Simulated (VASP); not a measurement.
# TmO (P-6m2) in VASP: single point with PBE

Aim: the single point of TmO with PBE.

Everything below comes from runs of VASP 6.6.1. Logs are shortened: lines on timing, memory, paths and dates and some standing lists are left out, and cuts for length are marked.

**1. The cell of the first run**

The structure is hexagonal, space group P-6m2 (No. 187). Conventional cell: a = 2.793 Å, b = 2.793 Å, c = 4.421 Å, α = 90.00°, β = 90.00°, γ = 120.00°. Tm (site symmetry -6m2) has 6 O at 2.74 Å and 6 Tm at 2.79 Å within 3.6 Å. O (site symmetry -6m2) has 6 Tm at 2.74 Å and 6 O at 2.79 Å within 3.6 Å.

**2. Single point, PBE**

Contents of INCAR:

```
SYSTEM = TmO
PREC = Accurate
ENCUT = 520
EDIFF = 1E-6
ISMEAR = 0
SIGMA = 0.1
LREAL = .FALSE.
LASPH = .TRUE.
NELM = 100
ALGO = Normal
ISIF = 2
LWAVE = .FALSE.
LCHARG = .FALSE.
GGA = PE
NBANDS = 22
```

Contents of KPOINTS:

```
Automatic mesh
0
G
  6 6 4
  0 0 0
```

Contents of POSCAR:

```
TmO
1.0
    2.7931136100      0.0000000000      0.0000000000
   -1.3965568000      2.4189073400      0.0000000000
    0.0000000000      0.0000000000      4.4209217000
Tm O
1 1
Direct
    0.0000000000      0.0000000000      0.0000000000
    0.3333333300      0.6666666700      0.5000000000
```

Potentials or basis: VASP PAW PBE potentials, release 64 (Tm, O).

On the command line:

```bash
$ cat potpaw_PBE.64/Tm/POTCAR potpaw_PBE.64/O/POTCAR > POTCAR
$ mpirun -np 1 vasp_std > vasp.out
```

OUTCAR:

```text
SYSTEM = TmO
   PREC = Accurate
   ENCUT = 520
   EDIFF = 1E-6
   ISMEAR = 0
   LREAL = .FALSE.
   LASPH = .TRUE.
   NELM = 100
   ISIF = 2
   GGA = PE

 ion  position               nearest neighbor table
   1  0.000  0.000  0.000-   2 2.74   2 2.74   2 2.74   2 2.74   2 2.74   2 2.74
   2  0.333  0.667  0.500-   1 2.74   1 2.74   1 2.74   1 2.74   1 2.74   1 2.74

  LATTYP: Found a hexagonal cell.
 ALAT       =     2.7931136100
 C/A-ratio  =     1.5827933687

  Lattice vectors:

 A1 = (   2.7931136100,   0.0000000000,   0.0000000000)
 A2 = (  -1.3965568000,   2.4189073400,   0.0000000000)
 A3 = (   0.0000000000,   0.0000000000,   4.4209217000)

Analysis of symmetry for initial positions (statically):
=====================================================================
 Subroutine PRICEL returns:
 Original cell was already a primitive cell.

 Routine SETGRP: Setting up the symmetry group for a
 hexagonal supercell.

 Subroutine GETGRP returns: Found 12 space group operations
 (whereof 12 operations were pure point group operations)
 out of a pool of 24 trial point group operations.

The static configuration has the point symmetry D_3h.

Analysis of symmetry for dynamics (positions and initial velocities):
=====================================================================
 Subroutine PRICEL returns:
 Original cell was already a primitive cell.

 Routine SETGRP: Setting up the symmetry group for a
 hexagonal supercell.

 Subroutine GETGRP returns: Found 12 space group operations
 (whereof 12 operations were pure point group operations)
 out of a pool of 24 trial point group operations.

The dynamic configuration has the point symmetry D_3h.

 Subroutine INISYM returns: Found 12 space group operations
 (whereof 12 operations are pure point group operations),
 and found     1 'primitive' translations

----------------------------------------------------------------------------------------

                                     Primitive cell

  volume of cell :      29.8690

  direct lattice vectors                    reciprocal lattice vectors
     2.793113610  0.000000000  0.000000000     0.358023389  0.206704899  0.000000000
    -1.396556800  2.418907340  0.000000000     0.000000000  0.413409800  0.000000000
     0.000000000  0.000000000  4.420921700     0.000000000  0.000000000  0.226197175

  length of vectors
     2.793113610  2.793113606  4.420921700     0.413409800  0.413409800  0.226197175

  position of ions in fractional coordinates (direct lattice)
     0.000000000  0.000000000  0.000000000
     0.333333330  0.666666670  0.500000000

  ion indices of the primitive-cell ions
   primitive index   ion index
                 1           1
                 2           2

----------------------------------------------------------------------------------------

 KPOINTS: Automatic mesh

Automatic generation of k-mesh.
 Grid dimensions read from file:
 generate k-points for:    6    6    4

 Generating k-lattice:

  Cartesian coordinates                     Fractional coordinates (reciprocal lattice)
     0.059670565  0.034450817  0.000000000     0.166666667 -0.000000000  0.000000000
     0.000000000  0.068901633  0.000000000     0.000000000  0.166666667  0.000000000
     0.000000000  0.000000000  0.056549294     0.000000000  0.000000000  0.250000000

  Length of vectors
     0.068901633  0.068901633  0.056549294

  Shift w.r.t. Gamma in fractional coordinates (k-lattice)
     0.000000000  0.000000000  0.000000000

 Subroutine IBZKPT returns following result:
 ===========================================

 Found     21 irreducible k-points:

 Following reciprocal coordinates:
            Coordinates               Weight
  0.000000  0.000000  0.000000      1.000000
  0.166667  0.000000  0.000000      6.000000
  0.333333  0.000000  0.000000      6.000000
  0.500000  0.000000  0.000000      3.000000
  0.166667  0.166667  0.000000      6.000000
  0.333333  0.166667  0.000000     12.000000
[... 13 lines left out ...]
  0.333333  0.166667  0.500000     12.000000
  0.333333  0.333333  0.500000      2.000000
   k-points           NKPTS =     21   k-points in BZ     NKDIM =     21   number of bands    NBANDS=     22
   number of dos      NEDOS =    301   number of ions     NIONS =      2
   total plane-waves  NPLWV =  20736
   dimension x,y,z NGX =    24 NGY =   24 NGZ =   36
   dimension x,y,z NGXF=    48 NGYF=   48 NGZF=   72
   ions per type =               1   1
   NGX,Y,Z   is equivalent  to a cutoff of  14.28, 14.28, 13.54 a.u.
   NGXF,Y,Z  is equivalent  to a cutoff of  28.57, 28.57, 27.08 a.u.
 SYSTEM =  TmO
   PREC   = accura    normal or accurate (medium, high low for compatibility)
   ISTART =      0    job   : 0-new  1-cont  2-samecut
   ICHARG =      2    charge: 1-file 2-atom 10-const
   ISPIN  =      1    spin polarized calculation?
   LNONCOLLINEAR =      F non collinear calculations
   LSORBIT =      F    spin-orbit coupling
   LASPH  =      T    aspherical Exc in radial PAW
   ENCUT  =  520.0 eV  38.22 Ry    6.18 a.u.   5.19  5.19  8.22*2*pi/ulx,y,z
   NELM   =    100;   NELMIN=  2; NELMDL= -5     # of ELM steps
   EDIFF  = 0.1E-05   stopping-criterion for ELM
   LREAL  =      F    real-space projection
   EDIFFG = 0.1E-04   stopping-criterion for IOM
   NSW    =      0    number of steps for IOM
   IBRION =     -1    ionic relax: 0-MD 1-quasi-New 2-CG
   NFREE  =      0    steps in history (QN), initial steepest desc. (CG)
   ISIF   =      2    stress and relaxation
   ISYM   =      2    0-nonsym 1-usesym 2-fastsym
   POTIM  = 0.5000    time-step for ionic-motion
   TEBEG  =    0.0;   TEEND  =   0.0 temperature during run
   PSTRESS=    0.0 pullay stress
   NELECT =      29.0000    total number of electrons
   NUPDOWN=      -1.0000    fix difference up-down
   EMIN   =  10.00;   EMAX   =-10.00  energy-range for DOS
   EFERMI =   0.00;   METHOD = LEGACY
   ISMEAR =     0;   SIGMA  =   0.10  broadening in eV -4-tet -1-fermi 0-gaus
   EFERMI_NEDOS =   21; number of points for ismear=-14 and -15
   IALGO  =     38    algorithm
   IMIX   =      4    mixing-type and parameters
     AMIX     =   0.40;   BMIX     =  1.00
     AMIX_MAG =   1.60;   BMIX_MAG =  1.00
  volume/ion in A,a.u.               =      14.93       100.78
  Fermi-wavevector in a.u.,A,eV,Ry     =   1.621066  3.063370 35.754123  2.627854
  Thomas-Fermi vector in A             =   2.714902
   LORBIT       =      0    0 simple, 1 ext, 2 COOP (PROOUT), +10 PAW based schemes
   GGA     = PE    functional components
   LHFCALC =     F    Hartree Fock is set to
   AEXX    =    0.0000 exact exchange contribution
   IVDW    =     0    specifies the selected vdW correction
   LEPSILON=     F    determine dielectric tensor
   LRPA    =     F    only Hartree local field effects (RPA)
 non-spin polarized calculation
 Gauss-broadening in eV      SIGMA  =   0.10
  energy-cutoff  :      520.00
  volume of cell :       29.87
 maximum number of plane-waves:       818
 NGX is ok and might be reduce to    24
   NGX = 11   NGY = 11   NGZ = 17

 number of electron      29.0000000 magnetization

 Free energy of the ion-electron system (eV)
  ---------------------------------------------------
  ext. energy  EPLUGINS =         0.00000000
  ---------------------------------------------------
  free energy    TOTEN  =        -9.65128374 eV

  energy without entropy =       -9.60002201  energy(sigma->0) =       -9.62565287

 E-fermi :   2.3366     XC(G=0): -11.6707

 val. band max:        2.3220479940   @ k =   0.1667   0.1667   0.2500
 cond. band min:       2.3504157735   @ k =   0.1667   0.0000   0.0000
 fundamental gap:      0.0283677795
 Fermi energy:         2.3365573589

 k-point     1 :       0.0000    0.0000    0.0000
  band No.  band energies     occupation
      1     -47.5806      2.00000
      2     -20.6468      2.00000
      3     -19.4549      2.00000
      4     -19.4549      2.00000
      5     -14.6149      2.00000
      6      -0.3025      2.00000
[... 14 lines left out ...]
     21      12.1491      0.00000
     22      13.6865      0.00000

 k-point     2 :       0.1667    0.0000    0.0000
  band No.  band energies     occupation
      1     -47.4769      2.00000
      2     -20.5007      2.00000
      3     -20.3633      2.00000
      4     -19.6442      2.00000
      5     -14.3529      2.00000
      6      -0.4060      2.00000
[... 14 lines left out ...]
     21      11.5196      0.00000
     22      15.5806      0.00000

 k-point     3 :       0.3333    0.0000    0.0000
  band No.  band energies     occupation
      1     -47.2630      2.00000
      2     -21.9108      2.00000
      3     -20.1954      2.00000
      4     -20.0041      2.00000
      5     -13.8266      2.00000
      6      -0.6735      2.00000
[... 14 lines left out ...]
     21      12.0509      0.00000
     22      15.9905      0.00000

 k-point     4 :       0.5000    0.0000    0.0000
  band No.  band energies     occupation
      1     -47.1525      2.00000
      2     -22.5954      2.00000
      3     -20.1757      2.00000
      4     -20.0353      2.00000
      5     -13.5457      2.00000
      6      -1.3051      2.00000
[... 14 lines left out ...]
     21      15.3321      0.00000
     22      15.8762      0.00000

 k-point     5 :       0.1667    0.1667    0.0000
  band No.  band energies     occupation
      1     -47.3175      2.00000
      2     -21.3967      2.00000
      3     -20.2738      2.00000
      4     -20.1105      2.00000
      5     -13.9594      2.00000
      6      -0.5729      2.00000
[... 342 lines left out ...]
 k-point    19 :       0.1667    0.1667    0.5000
  band No.  band energies     occupation
      1     -47.3169      2.00000
      2     -21.3800      2.00000
      3     -20.3658      2.00000
      4     -20.1067      2.00000
      5     -13.8238      2.00000
      6      -0.8450      2.00000
[... 14 lines left out ...]
     21      11.6048      0.00000
     22      15.4453      0.00000

 k-point    20 :       0.3333    0.1667    0.5000
  band No.  band energies     occupation
      1     -47.1527      2.00000
      2     -22.2215      2.00000
      3     -20.6564      2.00000
      4     -20.0810      2.00000
      5     -13.6069      2.00000
      6      -0.5879      2.00000
[... 14 lines left out ...]
     21      16.1659      0.00000
     22      17.1246      0.00000

 k-point    21 :       0.3333    0.3333    0.5000
  band No.  band energies     occupation
      1     -47.0972      2.00000
      2     -21.7147      2.00000
      3     -21.7083      2.00000
      4     -19.9851      2.00000
      5     -13.5248      2.00000
      6      -0.4948      2.00000
[... 14 lines left out ...]
     21      15.4861      0.00000
     22      17.1270      0.00000

------------------------ aborting loop because EDIFF is reached ----------------------------------------

  FORCE on cell =-STRESS in cart. coord.  units (eV):
  Direction    XX          YY          ZZ          XY          YZ          ZX
  --------------------------------------------------------------------------------------
  -------------------------------------------------------------------------------------
  Total        5.2270826      5.2270826    -13.4024851      0.0000000      0.0000000      0.0000000
  in kB      280.3814589    280.3814585   -718.9112135      0.0000006      0.0000000      0.0000000
  external PRESSURE =     -52.7160987 kB  Pullay stress =       0.0000000 kB

 VOLUME and BASIS-vectors are now :
 -----------------------------------------------------------------------------
  energy-cutoff  :      520.00
  volume of cell :       29.87
      direct lattice vectors                 reciprocal lattice vectors
     2.793113610  0.000000000  0.000000000     0.358023389  0.206704899  0.000000000
    -1.396556800  2.418907340  0.000000000     0.000000000  0.413409800  0.000000000
     0.000000000  0.000000000  4.420921700     0.000000000  0.000000000  0.226197175

 POSITION                                       TOTAL-FORCE (eV/Angst)
 -----------------------------------------------------------------------------------
      0.00000      0.00000      0.00000        -0.000000      0.000000      0.000000
     -0.00000      1.61260      2.21046         0.000000     -0.000000      0.000000
 -----------------------------------------------------------------------------------
    total drift:                                0.000017     -0.000010      0.000000

  FREE ENERGIE OF THE ION-ELECTRON SYSTEM (eV)
  ---------------------------------------------------
  free  energy   TOTEN  =        -9.6512837401 eV

  energy  without entropy=       -9.6000220057  energy(sigma->0) =       -9.62565287
```

Wall time 76 s (1 thread of Intel Xeon 8259CL, shared host); peak memory 0.17 GiB.

What came out:

```
Free energy : -9.6513 eV
Pressure    : -5.3 GPa
```

Caveat: the k points lie up to 0.43 Å⁻¹ apart; spin-orbit coupling is left out, which moves the levels of the heavy elements; an odd number of electrons without spin polarisation forces a metal; a magnetic or distorted state may lie lower; the run has no spin polarisation; without U or exact exchange the f levels are misplaced, which can close gaps and shift moments and volumes. With open d or f shells a metallic result of PBE can be an artefact of self-interaction; +U or a hybrid may open a gap.
